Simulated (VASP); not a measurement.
CdTe, 2 atoms in the cell. The structure is trigonal, space group R3m (No. 160). Conventional cell: a = 4.546 Å, b = 4.546 Å, c = 11.544 Å, α = 90.00°, β = 90.00°, γ = 120.00°. Cd (site symmetry 3m) has 4 Te at 2.81 to 2.83 Å within 3.7 Å. Within 3.7 Å of Te (site symmetry 3m) lie 4 Cd at 2.81 to 2.83 Å.  This cell differs from its parent crystal: epitaxial 111 strain -2.0%.

- Program: VASP 6.6.1
- Task: single point
- Functional: HSE06
- Potentials or basis: VASP PAW PBE potentials, release 64 (Cd, Te)
- Cutoff: 520 eV
- k mesh: 4 × 4 × 4
- Occupations: gaussian, width 0.01 eV
- Spin: no spin polarisation
- Dipole correction: no
- Grid for exact exchange (PRECFOCK): Normal
- Further INCAR settings: ALGO = Normal; EDIFF = 1e-07; NBANDS = 16
- Share of exact exchange: 0.25
- Screening parameter: 0.2079 1/Å

Potentials or basis: VASP PAW PBE potentials, release 64 (Cd, Te).

The run is started by

```sh
$ cat potpaw_PBE.64/Cd/POTCAR potpaw_PBE.64/Te/POTCAR > POTCAR
$ cp INCAR.step1 INCAR
$ mpirun -np 1 vasp_std > vasp.out
$ cp INCAR.step2 INCAR
$ mpirun -np 1 vasp_std > vasp.out
```

Hardware: 1 thread of AMD EPYC 9R45 96-Core Processor (Zen 5) (shared host).

**Question.** How long does it take, and how much memory?

**Answer.** Run time: 12 min on 1 thread of AMD EPYC 9R45 96-Core Processor (Zen 5), with other jobs on the host, peak memory 0.3 GiB. Counts: k points 13.
